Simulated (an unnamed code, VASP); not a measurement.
**Te in VASP and in the unnamed code**

File INCAR:

```
SYSTEM = Te
ALGO = Normal
EDIFF = 1E-7
EDIFFG = -0.005
ENCUT = 600
GGA = PE
IBRION = 2
ISIF = 3
ISMEAR = 0
LASPH = .True.
LCHARG = .False.
LREAL = .False.
LWAVE = .False.
NELM = 60
NSW = 100
PREC = Accurate
SIGMA = 0.01
```

KPOINTS

```
k-points
0
Gamma
  12 12 6
  0 0 0
```

POSCAR

```
Te
1.0
    4.4540000000      0.0000000000      0.0000000000
   -2.2270000000      3.8572771485      0.0000000000
    0.0000000000      0.0000000000      5.9240000000
Te
3
Direct
    0.2690000000      0.0000000000      0.3333333333
    0.0000000000      0.2690000000      0.6666666667
    0.7310000000      0.7310000000      0.0000000000
```

Input for the unnamed code:

```yaml
crystal:
  lattice:
    - [4.454, 0.0, 0.0]
    - [-2.227, 3.8572771485, 0.0]
    - [0.0, 0.0, 5.924]
  atoms:
    - { symbol: Te, position: [0.269, 0.0, 0.3333333333] }
    - { symbol: Te, position: [0.0, 0.269, 0.6666666667] }
    - { symbol: Te, position: [0.731, 0.731, 0.0] }
basis:
  ecutwfc: 420
kpoints:
  mp_grid: { grid: [12, 12, 6] }
hamiltonian:
  xc: pbe
scf:
  occupations: { method: gaussian, width: 0.01 }
output:
  forces: true
  stress: true
  eigenvalues: true
  write_density: true
  write_potential: true
  elf: true
  volumetric_format: npy
relax:
  adjacent_minimum: "off"
  f_tol: 0.005
  max_steps: 80
  cell: { stress_tol: 0.05 }
```

Alike in both runs: task relaxation of cell and atoms; functional PBE; k mesh 12 × 12 × 6; occupations gaussian, width 0.01 eV; no spin polarisation.

```csv
,VASP,unnamed code
version,VASP 6.6.1,unnamed code
potentials or method,"VASP PAW PBE potentials, release 64 (Te)","scalar-relativistic, plane waves, PAW"
plane-wave cutoff (eV),600,420
valence electrons in the cell,18,48
```

```tsv
	VASP	unnamed code	unnamed code less VASP
gap on the k mesh at the Fermi level, each at its own relaxed structure (eV)	0.21	0.23	+0.028
relaxed volume (Å³/atom)	35.02	35.11	+0.087
relaxed length of the cell vector where the two differ most in proportion (Å)	4.512	4.519	+0.0065
```

VASP's potentials hold 18 valence electrons a cell and the unnamed code's 48, so a difference there can come from the potentials and not from the codes.

Spin-orbit coupling is off throughout.

Cost of the runs:

- unnamed code: 139 s of wall time on 1 thread of an Intel Xeon 6975P-C (Granite Rapids), started by `dft run input.yaml --threads 1 --pin off --max-ram 2560MiB --backend cpu --events-out ev --progress --plain --runs-dir out`.

Each time is that of a single run on a shared host, so it is rough. The unnamed code's time covers its whole relaxation, of 7 steps. The unnamed code was a development build. These times show the scale of the cost.
